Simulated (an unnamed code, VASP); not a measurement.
# Two plane-wave programs on FeCo3

```
Fe Co
1.0
     3.53709    0.00000    0.00000
     0.00000    3.53709    0.00000
     0.00000    0.00000    3.53709
Fe Co
1 3
Direct
  0.00000 0.00000 0.00000
  0.50000 0.50000 0.00000
  0.50000 0.00000 0.50000
  0.00000 0.50000 0.50000
```

Alike in both runs: functional r2SCAN; k mesh 12 × 12 × 12; occupations gaussian, width 0.1 eV; collinear spin.

The unnamed code relaxed the structure, and its values are those at the end. VASP's run is a single point on that final structure, the one shown.

```csv
,VASP,unnamed code
version,VASP 6.6.1,unnamed code
potentials or method,"VASP PAW PBE potentials, release 64 (Fe, Co)","scalar-relativistic, plane waves, PAW"
plane-wave cutoff (eV),520,500
valence electrons in the cell,35,67
```

|  | VASP | unnamed code | unnamed code less VASP |
| --- | --- | --- | --- |
| gap on the k mesh at the Fermi level (eV) | none | none | - |
| pressure (GPa) | -0.1 | 0.0 | +0.14 |
| net moment per atom (μB) | 2.03 | 2.04 | +0.007 |
| size of the moment on the site where the two differ most (μB) | 1.83 | 1.90 | +0.073 |

VASP's potentials were made for PBE, not for r2SCAN. Site moments also hang on the region over which each program counts them. A gap of «none» marks a metal or a gap that the smearing closes. VASP's potentials hold 35 valence electrons a cell and the unnamed code's 67, so a difference there can come from the potentials and not from the codes.

Cost of the runs:

- unnamed code: 128 s of wall time on 1 thread of a virtual AMD Turin (Zen 5), started by `dft run input.yaml --threads 1 --pin off --max-ram 2560MiB --backend cpu --events-out ev --progress --plain --runs-dir out`.

Each time is that of a single run on a host shared with other jobs, which can slow it. The unnamed code's time covers its whole relaxation, of 4 steps. The unnamed code was a development build.
